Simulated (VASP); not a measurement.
# Be (Im-3m) in VASP: further runs, part 2 of 2

VASP 6.6.1. The steps go on from the part before.

**6. Single point, PBE (volume scaled by 1.02)**

INCAR reads:

```
SYSTEM = Be
ALGO = Normal
EDIFF = 1E-6
ENCUT = 520
GGA = PE
ISIF = 2
ISMEAR = -1
LASPH = .TRUE.
LCHARG = .FALSE.
LREAL = .FALSE.
LWAVE = .FALSE.
NBANDS = 7
NELM = 80
PREC = Accurate
SIGMA = 0.05
```

KPOINTS reads:

```
k-points
0
G
  20 20 20
  0 0 0
```

POSCAR reads:

```
Be
1.0
   -1.2583454987      1.2583454987      1.2583454987
    1.2583454987     -1.2583454987      1.2583454987
    1.2583454987      1.2583454987     -1.2583454987
Be
1
Direct
    0.0000000000      0.0000000000      0.0000000000
```

Potentials or basis: VASP PAW PBE potentials, release 64 (Be).

Launch:

```
cat potpaw_PBE.64/Be/POTCAR > POTCAR
mpirun -np 1 vasp_std > vasp.out
```

OUTCAR:

```text
SYSTEM = Be
   EDIFF = 1E-6
   ENCUT = 520
   GGA = PE
   ISIF = 2
   ISMEAR = -1
   LASPH = .TRUE.
   LREAL = .FALSE.
   NELM = 80
   PREC = Accurate

 ion  position               nearest neighbor table
   1  0.000  0.000  0.000-

  LATTYP: Found a body centered cubic cell.
 ALAT       =     2.5166909974

  Lattice vectors:

 A1 = (  -1.2583454987,   1.2583454987,   1.2583454987)
 A2 = (   1.2583454987,  -1.2583454987,   1.2583454987)
 A3 = (   1.2583454987,   1.2583454987,  -1.2583454987)

Analysis of symmetry for initial positions (statically):
=====================================================================
 Subroutine PRICEL returns:
 Original cell was already a primitive cell.

 Routine SETGRP: Setting up the symmetry group for a
 body centered cubic supercell.

 Subroutine GETGRP returns: Found 48 space group operations
[... 9 lines left out ...]

 Routine SETGRP: Setting up the symmetry group for a
 body centered cubic supercell.

 Subroutine GETGRP returns: Found 48 space group operations
[... 11 lines left out ...]
                                     Primitive cell

  volume of cell :       7.9700

  direct lattice vectors                    reciprocal lattice vectors
    -1.258345499  1.258345499  1.258345499     0.000000000  0.397347152  0.397347152
     1.258345499 -1.258345499  1.258345499     0.397347152  0.000000000  0.397347152
     1.258345499  1.258345499 -1.258345499     0.397347152  0.397347152  0.000000000

  length of vectors
     2.179518337  2.179518337  2.179518337     0.561933731  0.561933731  0.561933731

  position of ions in fractional coordinates (direct lattice)
     0.000000000  0.000000000  0.000000000

  ion indices of the primitive-cell ions
   primitive index   ion index
                 1           1

----------------------------------------------------------------------------------------

 KPOINTS: k-points

Automatic generation of k-mesh.
 Grid dimensions read from file:
 generate k-points for:   20   20   20

 Generating k-lattice:

  Cartesian coordinates                     Fractional coordinates (reciprocal lattice)
     0.000000000  0.019867358  0.019867358     0.050000000  0.000000000  0.000000000
     0.019867358  0.000000000  0.019867358     0.000000000  0.050000000  0.000000000
     0.019867358  0.019867358  0.000000000     0.000000000  0.000000000  0.050000000

  Length of vectors
     0.028096687  0.028096687  0.028096687

  Shift w.r.t. Gamma in fractional coordinates (k-lattice)
     0.000000000  0.000000000  0.000000000

 Subroutine IBZKPT returns following result:
 ===========================================

 Found    256 irreducible k-points:

 Following reciprocal coordinates:
            Coordinates               Weight
  0.000000  0.000000  0.000000      1.000000
  0.050000  0.000000  0.000000     12.000000
  0.100000  0.000000  0.000000     12.000000
  0.150000  0.000000  0.000000     12.000000
  0.200000  0.000000  0.000000     12.000000
  0.250000  0.000000  0.000000     12.000000
[... 16 lines left out ...]
  0.200000  0.100000  0.000000     48.000000
  0.250000  0.100000  0.000000     48.000000
 [... further k-points ...]
   k-points           NKPTS =    256   k-points in BZ     NKDIM =    256   number of bands    NBANDS=      7
   number of dos      NEDOS =    301   number of ions     NIONS =      1
   total plane-waves  NPLWV =   4096
   dimension x,y,z NGX =    16 NGY =   16 NGZ =   16
   dimension x,y,z NGXF=    32 NGYF=   32 NGZF=   32
   ions per type =               1
   NGX,Y,Z   is equivalent  to a cutoff of  12.20, 12.20, 12.20 a.u.
   NGXF,Y,Z  is equivalent  to a cutoff of  24.41, 24.41, 24.41 a.u.
 SYSTEM =  Be
   PREC   = accura    normal or accurate (medium, high low for compatibility)
   ISTART =      0    job   : 0-new  1-cont  2-samecut
   ICHARG =      2    charge: 1-file 2-atom 10-const
   ISPIN  =      1    spin polarized calculation?
   LNONCOLLINEAR =      F non collinear calculations
   LSORBIT =      F    spin-orbit coupling
   LASPH  =      T    aspherical Exc in radial PAW
   ENCUT  =  520.0 eV  38.22 Ry    6.18 a.u.   4.05  4.05  4.05*2*pi/ulx,y,z
   NELM   =     80;   NELMIN=  2; NELMDL= -5     # of ELM steps
   EDIFF  = 0.1E-05   stopping-criterion for ELM
   LREAL  =      F    real-space projection
   EDIFFG = 0.1E-04   stopping-criterion for IOM
   NSW    =      0    number of steps for IOM
   IBRION =     -1    ionic relax: 0-MD 1-quasi-New 2-CG
   NFREE  =      0    steps in history (QN), initial steepest desc. (CG)
   ISIF   =      2    stress and relaxation
   ISYM   =      2    0-nonsym 1-usesym 2-fastsym
   POTIM  = 0.5000    time-step for ionic-motion
   TEBEG  =    0.0;   TEEND  =   0.0 temperature during run
   PSTRESS=    0.0 pullay stress
   NELECT =       2.0000    total number of electrons
   NUPDOWN=      -1.0000    fix difference up-down
   EMIN   =  10.00;   EMAX   =-10.00  energy-range for DOS
   EFERMI =   0.00;   METHOD = LEGACY
   ISMEAR =    -1;   SIGMA  =   0.05  broadening in eV -4-tet -1-fermi 0-gaus
   EFERMI_NEDOS =   21; number of points for ismear=-14 and -15
   IALGO  =     38    algorithm
   IMIX   =      4    mixing-type and parameters
     AMIX     =   0.40;   BMIX     =  1.00
     AMIX_MAG =   1.60;   BMIX_MAG =  1.00
  volume/ion in A,a.u.               =       7.97        53.78
  Fermi-wavevector in a.u.,A,eV,Ry     =   1.032599  1.951329 14.507351  1.066260
  Thomas-Fermi vector in A             =   2.166804
   LORBIT       =      0    0 simple, 1 ext, 2 COOP (PROOUT), +10 PAW based schemes
   GGA     = PE    functional components
   LHFCALC =     F    Hartree Fock is set to
   AEXX    =    0.0000 exact exchange contribution
   IVDW    =     0    specifies the selected vdW correction
   LEPSILON=     F    determine dielectric tensor
   LRPA    =     F    only Hartree local field effects (RPA)
 non-spin polarized calculation
  energy-cutoff  :      520.00
  volume of cell :        7.97
 maximum number of plane-waves:       236
   NGX =  7   NGY =  7   NGZ =  7

 number of electron       2.0000000 magnetization

 Free energy of the ion-electron system (eV)
  ---------------------------------------------------
  ext. energy  EPLUGINS =         0.00000000
  ---------------------------------------------------
  free energy    TOTEN  =        -3.66711546 eV

  energy without entropy =       -3.66597772  energy(sigma->0) =       -3.66654659

 E-fermi :   7.8138     XC(G=0): -10.5859

 val. band max:        7.7959556568   @ k =  -0.3500  -0.4000   0.0500
 cond. band min:       7.8332359415   @ k =   0.3000   0.2500   0.1500
 fundamental gap:      0.0372802847
 Fermi energy:         7.8137792643

 k-point     1 :       0.0000    0.0000    0.0000
  band No.  band energies     occupation
      1      -4.3483      2.00000
      2      26.9563      0.00000
      3      26.9563      0.00000
      4      26.9563      0.00000
      5      38.2670      0.00000
      6      38.2670      0.00000
      7      38.2670      0.00000

 k-point     2 :       0.0500    0.0000    0.0000
  band No.  band energies     occupation
      1      -4.2609      2.00000
      2      26.5291      0.00000
      3      26.6034      0.00000
      4      26.8550      0.00000
      5      37.0748      0.00000
      6      37.1786      0.00000
      7      38.8484      0.00000

 k-point     3 :       0.1000    0.0000    0.0000
  band No.  band energies     occupation
      1      -3.9987      2.00000
      2      25.2160      0.00000
      3      25.7213      0.00000
      4      26.5581      0.00000
      5      35.0388      0.00000
      6      35.4181      0.00000
      7      38.8905      0.00000
[... 191 lines left out ...]
 k-point    23 :       0.2000    0.1000    0.0000
  band No.  band energies     occupation
      1      -1.9015      2.00000
      2      17.9279      0.00000
      3      20.9935      0.00000
      4      23.6521      0.00000
      5      32.8127      0.00000
      6      32.9790      0.00000
      7      39.2118      0.00000

 k-point    24 :       0.2500    0.1000    0.0000
  band No.  band energies     occupation
      1      -0.9505      2.00000
      2      15.3056      0.00000
      3      20.1568      0.00000
      4      22.9350      0.00000
      5      32.2316      0.00000
      6      33.1633      0.00000
      7      39.9796      0.00000

 [... further k-points ...]
[... 5 lines left out ...]
  --------------------------------------------------------------------------------------
  -------------------------------------------------------------------------------------
  Total       -0.1095645     -0.1095645     -0.1095645      0.0000000     -0.0000000      0.0000000
  in kB      -22.0252414    -22.0252414    -22.0252414      0.0000000     -0.0000000      0.0000000
  external PRESSURE =     -22.0252414 kB  Pullay stress =       0.0000000 kB

 VOLUME and BASIS-vectors are now :
 -----------------------------------------------------------------------------
  energy-cutoff  :      520.00
  volume of cell :        7.97
      direct lattice vectors                 reciprocal lattice vectors
    -1.258345499  1.258345499  1.258345499     0.000000000  0.397347152  0.397347152
     1.258345499 -1.258345499  1.258345499     0.397347152  0.000000000  0.397347152
     1.258345499  1.258345499 -1.258345499     0.397347152  0.397347152  0.000000000

 POSITION                                       TOTAL-FORCE (eV/Angst)
 -----------------------------------------------------------------------------------
      0.00000      0.00000      0.00000        -0.000000      0.000000     -0.000000
 -----------------------------------------------------------------------------------
    total drift:                               -0.000000     -0.000000      0.000000

  FREE ENERGIE OF THE ION-ELECTRON SYSTEM (eV)
  ---------------------------------------------------
  free  energy   TOTEN  =        -3.6671154560 eV

  energy  without entropy=       -3.6659777199  energy(sigma->0) =       -3.66654659
```

Run time: 4 s. Hardware: 1 thread of AMD EPYC 9R45 (Zen 5), shared host; peak memory 0.09 GiB.

Results:

| Quantity | Value |
| --- | --- |
| Free energy | -3.6671 eV |
| Pressure | -2.2 GPa |
| Band gap on the k mesh | zero (band 1 reaches 11.74 eV, above the bottom of band 2 at 6.54 eV) |

Levels at points of the mesh, in eV from the Fermi level:
| k point | band 1 | band 2 | band 3 | band 4 | band 5 | band 6 |
| --- | --- | --- | --- | --- | --- | --- |
| (0.00, 0.00, 0.00) | -12.16 | 19.14 | 19.14 | 19.14 | 30.45 | 30.45 |
| (0.50, 0.00, 0.00) | -5.16 | 0.34 | 12.12 | 15.30 | 20.22 | 25.95 |
| (0.50, 0.50, 0.50) | 3.93 | 3.93 | 3.93 | 9.74 | 9.74 | 18.05 |

**7. The runs side by side**

| cell | gap on the mesh (eV) | pressure (GPa) |
| --- | --- | --- |
| a = 2.136 Å, angles 109.5°, 1 atom | none | 5.6 |
| a = 2.151 Å, angles 109.5°, 1 atom | none | 2.8 |
| a = 2.165 Å, angles 109.5°, 1 atom | none | 0.2 |
| a = 2.180 Å, angles 109.5°, 1 atom | none | -2.2 |

Alike in all rows: task single point; level PBE; potentials or basis VASP PAW PBE potentials, release 64 (Be); no spin polarisation; k mesh 20 × 20 × 20; cutoff (eV) 520; smearing fermi-dirac 0.05 eV.

Absolute energies hang on the potentials; compare differences alone.
